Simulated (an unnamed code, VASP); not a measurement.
## Zr: VASP beside the unnamed code

Contents of POSCAR:

```
Zr
1.0
    3.3135232921      0.0000000000      0.0000000000
   -1.6567616461      2.8695953470      0.0000000000
    0.0000000000      0.0000000000     25.4432734133
Zr
3
Direct
    0.3333333333      0.6666666667      0.2751218323
    0.6666666667      0.3333333333      0.3683510895
    0.3333333333      0.6666666667      0.4690313802
```

Contents of INCAR.step1:

```
SYSTEM = Zr
PREC     = Accurate       ! precision mode
ENCUT    = 440            ! plane-wave cutoff, eV
ISMEAR   = 1              ! smearing method
SIGMA    = 0.1            ! smearing width, eV
LREAL    = .FALSE.        ! projectors in reciprocal space
LASPH    = .TRUE.         ! aspherical terms in the spheres
NELM     = 120            ! most SCF steps
LDIPOL   = .TRUE.       
IDIPOL   = 3            
DIPOL    = 0.5 0.5 0.371
NBANDS   = 25             ! bands
GGA      = PE             ! functional
ALGO     = Normal         ! electronic algorithm
EDIFF    = 1E-5           ! SCF threshold, eV
LWAVE    = .TRUE.         ! write WAVECAR
LCHARG   = .FALSE.        ! write CHGCAR
GGA_COMPAT= .FALSE.      
NELMDL   = -8
```

Contents of INCAR.step2:

```
SYSTEM = Zr
PREC     = Accurate       ! precision mode
ENCUT    = 440            ! plane-wave cutoff, eV
EDIFF    = 1E-6           ! SCF threshold, eV
ISMEAR   = 1              ! smearing method
SIGMA    = 0.1            ! smearing width, eV
LREAL    = .FALSE.        ! projectors in reciprocal space
LASPH    = .TRUE.         ! aspherical terms in the spheres
NELM     = 120            ! most SCF steps
ALGO     = Normal         ! electronic algorithm
ISIF     = 2              ! what is computed and relaxed
LWAVE    = .FALSE.        ! write WAVECAR
LCHARG   = .TRUE.         ! write CHGCAR
LDIPOL   = .TRUE.       
IDIPOL   = 3            
DIPOL    = 0.5 0.5 0.371
METAGGA  = R2SCAN         ! meta-GGA
LMIXTAU  = .TRUE.       
LELF     = .TRUE.         ! ELF
LVHAR    = .TRUE.       
LVACPOTAV= .TRUE.       
NBANDS   = 25             ! bands
ISTART   = 1            
GGA_COMPAT= .FALSE.
```

KPOINTS

```
regular mesh
0
G
  12 12 1
  0 0 0
```

Input for the unnamed code:

```yaml
crystal:
  lattice:
    - [3.3135232921, 0.0, 0.0]
    - [-1.6567616461, 2.869595347, 0.0]
    - [0.0, 0.0, 25.4432734133]
  atoms:
    - { symbol: Zr, position: [0.3333333333, 0.6666666667, 0.2751218323] }
    - { symbol: Zr, position: [0.6666666667, 0.3333333333, 0.3683510895] }
    - { symbol: Zr, position: [0.3333333333, 0.6666666667, 0.4690313802] }
basis:
  ecutwfc: 500
kpoints:
  mp_grid: { grid: [12, 12, 1] }
hamiltonian:
  xc: r2scan
  pseudopotentials: { kind: paw, paw: { folder: soft_1 } }
scf:
  occupations: { method: methfessel_paxton, width: 0.1 }
  n_extra_bands: 7
  max_iter: 160
output:
  forces: true
  eigenvalues: true
  write_density: true
  write_potential: true
  elf: true
  volumetric_format: npy
efield:
  axis: 3
  dipole_correction: true
```

Alike in both runs: task single point; functional r2SCAN; k mesh 12 × 12 × 1; occupations methfessel-paxton of order 1, width 0.1 eV; no spin polarisation.

```csv
,VASP,unnamed code
version,VASP 6.6.1,unnamed code
potentials or method,"VASP PAW PBE potentials, release 64 (Zr_sv)","scalar-relativistic, plane waves, PAW"
plane-wave cutoff (eV),440,500
valence electrons in the cell,36,36
```

|  | VASP | unnamed code | unnamed code less VASP |
| --- | --- | --- | --- |
| gap on the k mesh at the Fermi level (eV) | none | none | - |
| rms of the force components (eV/Å) | 0.234 | 0.232 | -0.0019 |

VASP's potentials were made for PBE, not for r2SCAN. Atom by atom the forces differ by 0.002 eV/Å (rms over components). A gap of «none» marks a metal or a gap that the smearing closes. With one functional, cell and mesh, what is left measures potentials, basis and numerics. The unnamed code's warnings: xc potential rough in thin density.

Time and hardware:

- unnamed code: 6.3 s of wall time on 4 threads of an Intel Xeon Platinum 8488C (Sapphire Rapids), started by `dft run input.yaml --threads 4 --pin off --max-ram 10240MiB --backend cpu --events-out ev --progress --plain --runs-dir out`.

Each run was timed once on a shared host, so it is rough. A run may also have computed things that aren't shown. The unnamed code was a development build. These times show the scale of the cost.
